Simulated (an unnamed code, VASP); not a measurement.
## LiCl: VASP beside the unnamed code

The input POSCAR:

```
LiCl
1.0
    0.0000000000      2.5560252063      2.5560252063
    2.5560252063      0.0000000000      2.5560252063
    2.5560252063      2.5560252063      0.0000000000
Li Cl
1 1
Direct
    0.0000000000      0.0000000000      0.0000000000
    0.5000000000      0.5000000000      0.5000000000
```

File INCAR.step1:

```
SYSTEM = LiCl
PREC = Accurate
ENCUT = 520
EDIFF = 1E-5
ISMEAR = 0
SIGMA = 0.01
LREAL = .False.
LASPH = .True.
NELM = 100
ALGO = Normal
ISIF = 2
LWAVE = .True.
LCHARG = .False.
NBANDS = 12
GGA = PE
```

The input INCAR.step2:

```
SYSTEM = LiCl
PREC = Accurate
ENCUT = 520
EDIFF = 1E-7
ISMEAR = 0
SIGMA = 0.01
LREAL = .False.
LASPH = .True.
NELM = 100
ALGO = Normal
ISIF = 2
LWAVE = .False.
LCHARG = .False.
GGA = PE
LHFCALC = .True.
HFSCREEN = 0.2079
PRECFOCK = Normal
NBANDS = 12
ISTART = 1
```

The input KPOINTS:

```
Automatic mesh
0
Gamma
  4 4 4
  0 0 0
```

Input for the unnamed code:

```yaml
crystal:
  lattice:
    - [0.0, 2.5560252063, 2.5560252063]
    - [2.5560252063, 0.0, 2.5560252063]
    - [2.5560252063, 2.5560252063, 0.0]
  atoms:
    - { symbol: Li, position: [0.0, 0.0, 0.0] }
    - { symbol: Cl, position: [0.5, 0.5, 0.5] }
kpoints:
  mp_grid: { grid: [4, 4, 4] }
hamiltonian:
  xc: hse06
scf:
  occupations: { method: fixed }
  n_extra_bands: 4
output:
  forces: true
  stress: true
  eigenvalues: true
```

Alike in both runs: task single point; functional HSE06; k mesh 4 × 4 × 4; no spin polarisation.

```csv
,VASP,unnamed code
version,VASP 6.6.1,unnamed code
potentials or method,"VASP PAW PBE potentials, release 64 (Li_sv, Cl)","plane waves, PAW"
plane-wave cutoff (eV),520,420
occupations,"gaussian, width 0.01 eV",fixed
valence electrons in the cell,10,10
```

```csv
,VASP,unnamed code,unnamed code less VASP
gap on the k mesh at the Fermi level (eV),7.80,7.79,-0.007
```

The unnamed code's warnings: stress exchange threshold loose, stress scf threshold loose.

The k mesh is coarse, so the values compare programs but aren't converged. Noted on VASP's run: the cutoff is under 1.25 times that of the potentials, so the pressure is a little rough.

Run times:

- unnamed code: 3.5 s of wall time on 4 threads of an Arm Neoverse N1, started by `dft run input.yaml --threads 4 --pin off --max-ram 3686MiB --backend cpu --events-out ev --progress --plain --runs-dir out`.

Each time is that of a single run on a shared host, so it is rough. A run may also have computed things that aren't shown. The unnamed code was a development build.
